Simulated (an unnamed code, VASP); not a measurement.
**Cu in VASP and in the unnamed code**

```
CELL_PARAMETERS angstrom
-1.42329 1.42329 1.35748
1.42329 -1.42329 1.35748
1.42329 1.42329 -1.35748
ATOMIC_POSITIONS crystal
Cu 0.00000 0.00000 0.00000
```

Alike in both runs: task single point; functional HSE06; k mesh 8 × 8 × 8; occupations fermi-dirac, width 0.05 eV; no spin polarisation.

|  | VASP | unnamed code |
| --- | --- | --- |
| version | VASP 6.6.1 | unnamed code |
| potentials or method | VASP PAW PBE potentials, release 64 (Cu) | unnamed-code PAW |
| plane-wave cutoff (eV) | 520 | 420 |
| valence electrons in the cell | 11 | 19 |

The unnamed code gave:

| Quantity | Value |
| --- | --- |
| gap on the k mesh at the Fermi level (eV) | none |
| pressure (GPa) | 14.5 |
| traceless stress, the component that is largest in VASP (GPa) | 0.06 |

**Question.** What did VASP give for the same quantities?

**Answer.** gap on the k mesh at the Fermi level (eV): none; pressure (GPa): 15.1; traceless stress, the component that is largest in VASP (GPa): 0.03.

A gap of «none» marks a metal or a gap that the smearing closes. The functional is the same, so the differences come from potentials, cutoffs and numerics. VASP's potentials hold 11 valence electrons a cell and the unnamed code's 19, so a difference there can come from the potentials and not from the codes.

The k mesh is coarse, so the values compare programs but aren't converged.

Cost of the runs:

- unnamed code: 16 s of wall time on 1 NVIDIA H100 GPU, with 2 threads of an AMD EPYC 7R13 (Zen 3).

Each run was timed once on a shared host, so it is rough. A time includes anything else that the run computed. The unnamed code was a development build.
